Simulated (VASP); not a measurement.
# Te2W in VASP: single point with PBEsol+D4

Aim: the single point of Te2W with PBEsol+D4.

Program: VASP 6.6.1. These are calculated values, not measurements. Logs are shortened: lines on timing, memory, paths and dates and some standing lists are left out, and cuts for length are marked.

### Step 1. The cell of the first run

The cell holds a slab with vacuum, 12 atoms: a = 6.942 Å, b = 6.942 Å, c = 23.490 Å, α = 90.00°, β = 90.00°, γ = 120.00°.

### Step 2. Single point, PBEsol+D4

The input, INCAR:

```
  PREC = Accurate
  ENCUT = 400
  EDIFF = 1E-6
  ISMEAR = 0
  SIGMA = 0.04
  LREAL = False
  LASPH = True
  NELM = 120
  ALGO = Normal
  ISIF = 2
  LWAVE = False
  LCHARG = False
  LDIPOL = True
  IDIPOL = 3
  DIPOL = 0.5 0.5 0.394
  GGA = PS
  IVDW = 13
  NBANDS = 64
  GGA_COMPAT = False
  NELMDL = -8
```

The input, KPOINTS:

```
Automatic mesh
0
Gamma
  6 6 1
```

The input, POSCAR:

```
Te2W
1.0
    6.9415999727      0.0000000000      0.0000000000
   -3.4707999864      6.0116018773      0.0000000000
    0.0000000000      0.0000000000     23.4900000000
Te W
8 4
Direct
    0.3333330000      0.1666670000      0.3165248765
    0.3322073136      0.6644549600      0.3164932694
    0.8326612627      0.1670128171      0.3163884119
    0.8340307362      0.6679727142      0.3168947899
    0.3348533143      0.1668515720      0.4716974938
    0.3319621064      0.6631403989      0.4714389289
    0.8321001672      0.1664732131      0.4719112916
    0.8352346745      0.6704454408      0.4702456691
    0.1649936653      0.3307495419      0.3940333817
    0.1695166682      0.8343047517      0.3938551589
    0.6671148370      0.3335955939      0.3940006289
    0.6651147424      0.8346416345      0.3937695441
```

Potentials or basis: VASP PAW PBE potentials, release 64 (Te, W_sv).

Started as:

```sh
> cat potpaw_PBE.64/Te/POTCAR potpaw_PBE.64/W_sv/POTCAR > POTCAR
> mpirun -np 1 vasp_std > vasp.out
```

OUTCAR:

```text
PREC = Accurate
   ENCUT = 400
   EDIFF = 1E-6
   ISMEAR = 0
   LREAL = False
   LASPH = True
   NELM = 120
   ISIF = 2
   GGA = PS
   IVDW = 13
   NELMDL = -8

 ion  position               nearest neighbor table
   1  0.333  0.167  0.317-  10 2.70   9 2.70  11 2.71   2 3.46   4 3.46   3 3.46   3 3.48   4 3.48
                             2 3.48   5 3.65
   2  0.332  0.664  0.316-  10 2.70  12 2.70   9 2.71   1 3.46   3 3.46   4 3.47   4 3.47   3 3.48
                             1 3.48   6 3.64
   3  0.833  0.167  0.316-  12 2.70  11 2.70   9 2.71   2 3.46   1 3.46   4 3.47   4 3.47   1 3.48
                             2 3.48   7 3.65
   4  0.834  0.668  0.317-  11 2.71  12 2.71  10 2.71   1 3.46   3 3.47   2 3.47   2 3.47   3 3.47
                             1 3.48   8 3.60
   5  0.335  0.167  0.472-  11 2.71  10 2.71   9 2.71   7 3.45   6 3.46   8 3.46   8 3.48   6 3.49
                             7 3.49   1 3.65
   6  0.332  0.663  0.471-   9 2.70  12 2.71  10 2.71   5 3.46   7 3.46   8 3.47   8 3.47   7 3.48
                             5 3.49   2 3.64
   7  0.832  0.166  0.472-  11 2.71  12 2.71   9 2.71   5 3.45   8 3.45   6 3.46   6 3.48   8 3.49
                             5 3.49   3 3.65
   8  0.835  0.670  0.470-  10 2.69  12 2.70  11 2.70   7 3.45   5 3.46   6 3.47   6 3.47   5 3.48
                             7 3.49   4 3.60
   9  0.165  0.331  0.394-   6 2.70   1 2.70   3 2.71   2 2.71   7 2.71   5 2.71  12 3.46  10 3.46
                            11 3.47  11 3.48  10 3.48  12 3.48
  10  0.170  0.834  0.394-   8 2.69   1 2.70   2 2.70   4 2.71   5 2.71   6 2.71  12 3.44  11 3.46
                             9 3.46   9 3.48  11 3.48
  11  0.667  0.334  0.394-   8 2.70   3 2.70   5 2.71   4 2.71   7 2.71   1 2.71  12 3.46  10 3.46
                             9 3.47   9 3.48  10 3.48  12 3.49
  12  0.665  0.835  0.394-   8 2.70   3 2.70   2 2.70   4 2.71   6 2.71   7 2.71  10 3.44  11 3.46
                             9 3.46   9 3.48  11 3.49

  LATTYP: Found a hexagonal cell.
 ALAT       =     6.9415999727
 C/A-ratio  =     3.3839460776

  Lattice vectors:

 A1 = (   6.9415999727,   0.0000000000,   0.0000000000)
 A2 = (  -3.4707999864,   6.0116018773,   0.0000000000)
 A3 = (   0.0000000000,   0.0000000000,  23.4900000000)

Analysis of symmetry for initial positions (statically):
=====================================================================
 Subroutine PRICEL returns:
 Original cell was already a primitive cell.

 Routine SETGRP: Setting up the symmetry group for a
 hexagonal supercell.

 Subroutine GETGRP returns: Found  1 space group operations
 (whereof  1 operations were pure point group operations)
 out of a pool of 24 trial point group operations.

The static configuration has the point symmetry C_1 .

Analysis of symmetry for dynamics (positions and initial velocities):
=====================================================================
 Subroutine PRICEL returns:
 Original cell was already a primitive cell.

 Routine SETGRP: Setting up the symmetry group for a
 hexagonal supercell.

 Subroutine GETGRP returns: Found  1 space group operations
 (whereof  1 operations were pure point group operations)
 out of a pool of 24 trial point group operations.

The dynamic configuration has the point symmetry C_1 .

 Subroutine INISYM returns: Found  1 space group operations
 (whereof  1 operations are pure point group operations),
 and found     1 'primitive' translations

----------------------------------------------------------------------------------------

                                     Primitive cell

  volume of cell :     980.2409

  direct lattice vectors                    reciprocal lattice vectors
     6.941599973  0.000000000  0.000000000     0.144059007  0.083172507  0.000000000
    -3.470799986  6.011601877  0.000000000     0.000000000  0.166345014  0.000000000
     0.000000000  0.000000000 23.490000000     0.000000000  0.000000000  0.042571307

  length of vectors
     6.941599973  6.941599936 23.490000000     0.166345013  0.166345014  0.042571307

  position of ions in fractional coordinates (direct lattice)
     0.333333000  0.166667000  0.316524876
     0.332207314  0.664454960  0.316493269
     0.832661263  0.167012817  0.316388412
     0.834030736  0.667972714  0.316894790
     0.334853314  0.166851572  0.471697494
     0.331962106  0.663140399  0.471438929
     0.832100167  0.166473213  0.471911292
     0.835234675  0.670445441  0.470245669
     0.164993665  0.330749542  0.394033382
     0.169516668  0.834304752  0.393855159
     0.667114837  0.333595594  0.394000629
     0.665114742  0.834641635  0.393769544

  ion indices of the primitive-cell ions
   primitive index   ion index
                 1           1
                 2           2
                 3           3
                 4           4
                 5           5
                 6           6
                 7           7
                 8           8
                 9           9
                10          10
                11          11
                12          12

----------------------------------------------------------------------------------------

 KPOINTS: Automatic mesh

Automatic generation of k-mesh.
 Grid dimensions read from file:
 generate k-points for:    6    6    1

 Generating k-lattice:

  Cartesian coordinates                     Fractional coordinates (reciprocal lattice)
     0.024009835  0.013862085  0.000000000     0.166666667 -0.000000000  0.000000000
     0.000000000  0.027724169  0.000000000     0.000000000  0.166666667  0.000000000
     0.000000000  0.000000000  0.042571307     0.000000000  0.000000000  1.000000000

  Length of vectors
     0.027724169  0.027724169  0.042571307

  Shift w.r.t. Gamma in fractional coordinates (k-lattice)
     0.000000000  0.000000000  0.000000000

 Subroutine IBZKPT returns following result:
 ===========================================

 Found     20 irreducible k-points:

 Following reciprocal coordinates:
            Coordinates               Weight
  0.000000  0.000000  0.000000      1.000000
  0.166667 -0.000000  0.000000      2.000000
  0.000000  0.166667  0.000000      2.000000
 -0.166667  0.166667  0.000000      2.000000
  0.333333 -0.000000  0.000000      2.000000
  0.000000  0.333333  0.000000      2.000000
[... 12 lines left out ...]
  0.500000 -0.166667  0.000000      2.000000
  0.333333  0.333333  0.000000      2.000000
   k-points           NKPTS =     20   k-points in BZ     NKDIM =     20   number of bands    NBANDS=     64
   number of dos      NEDOS =    301   number of ions     NIONS =     12
   total plane-waves  NPLWV = 368640
   dimension x,y,z NGX =    48 NGY =   48 NGZ =  160
   dimension x,y,z NGXF=    96 NGYF=   96 NGZF=  320
   ions per type =               8   4
   NGX,Y,Z   is equivalent  to a cutoff of  11.50, 11.50, 11.32 a.u.
   NGXF,Y,Z  is equivalent  to a cutoff of  22.99, 22.99, 22.65 a.u.
 SYSTEM =  unknown system
   PREC   = accura    normal or accurate (medium, high low for compatibility)
   ISTART =      0    job   : 0-new  1-cont  2-samecut
   ICHARG =      2    charge: 1-file 2-atom 10-const
   ISPIN  =      1    spin polarized calculation?
   LNONCOLLINEAR =      F non collinear calculations
   LSORBIT =      F    spin-orbit coupling
   LASPH  =      T    aspherical Exc in radial PAW
   ENCUT  =  400.0 eV  29.40 Ry    5.42 a.u.  11.32 11.32 38.31*2*pi/ulx,y,z
   NELM   =    120;   NELMIN=  2; NELMDL= -8     # of ELM steps
   EDIFF  = 0.1E-05   stopping-criterion for ELM
   LREAL  =      F    real-space projection
   EDIFFG = 0.1E-04   stopping-criterion for IOM
   NSW    =      0    number of steps for IOM
   IBRION =     -1    ionic relax: 0-MD 1-quasi-New 2-CG
   NFREE  =      0    steps in history (QN), initial steepest desc. (CG)
   ISIF   =      2    stress and relaxation
   ISYM   =      2    0-nonsym 1-usesym 2-fastsym
   POTIM  = 0.5000    time-step for ionic-motion
   TEBEG  =    0.0;   TEEND  =   0.0 temperature during run
   PSTRESS=    0.0 pullay stress
   NELECT =     104.0000    total number of electrons
   NUPDOWN=      -1.0000    fix difference up-down
   EMIN   =  10.00;   EMAX   =-10.00  energy-range for DOS
   EFERMI =   0.00;   METHOD = LEGACY
   ISMEAR =     0;   SIGMA  =   0.04  broadening in eV -4-tet -1-fermi 0-gaus
   EFERMI_NEDOS =   21; number of points for ismear=-14 and -15
   IALGO  =     38    algorithm
   IMIX   =      4    mixing-type and parameters
     AMIX     =   0.40;   BMIX     =  1.00
     AMIX_MAG =   1.60;   BMIX_MAG =  1.00
  volume/ion in A,a.u.               =      81.69       551.25
  Fermi-wavevector in a.u.,A,eV,Ry     =   0.775012  1.464560  8.172249  0.600643
  Thomas-Fermi vector in A             =   1.877189
   LORBIT       =      0    0 simple, 1 ext, 2 COOP (PROOUT), +10 PAW based schemes
   GGA     = PS    functional components
   LHFCALC =     F    Hartree Fock is set to
   AEXX    =    0.0000 exact exchange contribution
   IVDW    =    13    specifies the selected vdW correction
   LEPSILON=     F    determine dielectric tensor
   LRPA    =     F    only Hartree local field effects (RPA)
 non-spin polarized calculation
 Gauss-broadening in eV      SIGMA  =   0.04
  energy-cutoff  :      400.00
  volume of cell :      980.24
 maximum number of plane-waves:     17841
 NGX is ok and might be reduce to    48
   NGX = 23   NGY = 23   NGZ = 77

 number of electron     103.9999998 magnetization

 dipolmoment           0.000000      0.000000     -0.000418 electrons x Angstroem

 Free energy of the ion-electron system (eV)
  ---------------------------------------------------
  ext. energy  EPLUGINS =         0.00000000
  ---------------------------------------------------
  free energy    TOTEN  =       -84.12013917 eV

  energy without entropy =      -84.12013917  energy(sigma->0) =      -84.12013917

 E-fermi :  -0.5899     XC(G=0):  -3.6709

 val. band max:       -0.9071303739   @ k =   0.3333   0.3333   0.0000
 cond. band min:       0.3534366913   @ k =   0.3333   0.3333   0.0000
 fundamental gap:      1.2605670653
 Fermi energy:        -0.5899491129

 k-point     1 :       0.0000    0.0000    0.0000
  band No.  band energies     occupation
      1     -74.7122      2.00000
      2     -74.7070      2.00000
      3     -74.7032      2.00000
      4     -74.7015      2.00000
      5     -39.0044      2.00000
      6     -39.0025      2.00000
[... 56 lines left out ...]
     63       2.4513      0.00000
     64       2.5588      0.00000

 k-point     2 :       0.1667   -0.0000    0.0000
  band No.  band energies     occupation
      1     -74.7121      2.00000
      2     -74.7070      2.00000
      3     -74.7032      2.00000
      4     -74.7016      2.00000
      5     -38.9983      2.00000
      6     -38.9974      2.00000
[... 56 lines left out ...]
     63       2.4907      0.00000
     64       2.5342      0.00000

 k-point     3 :       0.0000    0.1667    0.0000
  band No.  band energies     occupation
      1     -74.7121      2.00000
      2     -74.7069      2.00000
      3     -74.7034      2.00000
      4     -74.7015      2.00000
      5     -38.9996      2.00000
      6     -38.9957      2.00000
[... 1128 lines left out ...]
     63       1.6542      0.00000
     64       1.7812      0.00000

 k-point    20 :       0.3333    0.3333    0.0000
  band No.  band energies     occupation
      1     -74.7116      2.00000
      2     -74.7070      2.00000
      3     -74.7036      2.00000
      4     -74.7018      2.00000
      5     -38.9708      2.00000
      6     -38.9595      2.00000
[... 56 lines left out ...]
     63       1.3805      0.00000
     64       2.1521      0.00000

------------------------ aborting loop because EDIFF is reached ----------------------------------------

 vacuum level on the upper side and lower side of the slab       (xc-potential included)        -0.011        -0.009

  DFT-D4 for vdW energy calculation

  Edisp (eV):   -2.77367

  FORCE on cell =-STRESS in cart. coord.  units (eV):
  Direction    XX          YY          ZZ          XY          YZ          ZX
  --------------------------------------------------------------------------------------
  -------------------------------------------------------------------------------------
  Total      -0.23363    -0.23202     0.36723    -0.00925    -0.06052    -0.13563
  in kB      -0.38187    -0.37923     0.60023    -0.01512    -0.09892    -0.22169
  external pressure =       -0.05 kB  Pullay stress =        0.00 kB

 VOLUME and BASIS-vectors are now :
 -----------------------------------------------------------------------------
  energy-cutoff  :      400.00
  volume of cell :      980.24
      direct lattice vectors                 reciprocal lattice vectors
     6.941599973  0.000000000  0.000000000     0.144059007  0.083172507  0.000000000
    -3.470799986  6.011601877  0.000000000     0.000000000  0.166345014  0.000000000
     0.000000000  0.000000000 23.490000000     0.000000000  0.000000000  0.042571307

 POSITION                                       TOTAL-FORCE (eV/Angst)
 -----------------------------------------------------------------------------------
      1.73540      1.00194      7.43517         0.042694      0.020294     -0.038609
     -0.00014      3.99444      7.43443         0.000889      0.004483     -0.042741
      5.20033      1.00401      7.43196         0.002153     -0.001722     -0.042643
      3.47111      4.01559      7.44386        -0.000079     -0.000664     -0.041396
      1.74531      1.00305     11.08017        -0.031415     -0.013461     -0.041761
      0.00272      3.98654     11.07410        -0.016267      0.113385     -0.000822
      5.19831      1.00077     11.08520         0.015208      0.000242     -0.074102
      3.47088      4.03045     11.04607         0.003661     -0.112716      0.204159
     -0.00265      1.98833      9.25584         0.002389      0.024837      0.026808
     -1.71899      5.01551      9.25166        -0.012560     -0.003432      0.020018
      3.47300      2.00544      9.25507        -0.020144     -0.034558     -0.009046
      1.72009      5.01753      9.24965         0.013471      0.003312      0.040133
 -----------------------------------------------------------------------------------
    total drift:                                0.000032      0.000007      0.000099

  FREE ENERGIE OF THE ION-ELECTRON SYSTEM (eV)
  ---------------------------------------------------
  free  energy   TOTEN  =       -86.8938051180 eV

  energy  without entropy=      -86.8938051180  energy(sigma->0) =      -86.89380512

 vacuum level on the upper side and lower side of the slab         3.812         3.815
```

It took 67 min on 1 thread of Intel Xeon 8259CL, shared host; peak memory 1.1 GiB.

Results:

| Item | Value |
| --- | --- |
| Free energy | -86.8938 eV |
| Largest force | 0.233 eV/Å |
| Band gap on the k mesh | 1.26 eV |
| Dispersion energy per atom | -0.231 eV |

Forces on the atoms (eV/Å):
```
Te   0.043  0.020 -0.039
Te   0.001  0.004 -0.043
Te   0.002 -0.002 -0.043
Te   0.000 -0.001 -0.041
Te  -0.031 -0.013 -0.042
Te  -0.016  0.113 -0.001
Te   0.015  0.000 -0.074
Te   0.004 -0.113  0.204
W    0.002  0.025  0.027
W   -0.013 -0.003  0.020
W   -0.020 -0.035 -0.009
W    0.013  0.003  0.040
```

Caveat: the PAW data sets were made with another functional, which shifts forces and pressure a little; spin-orbit coupling is left out, which moves the levels of the heavy elements.
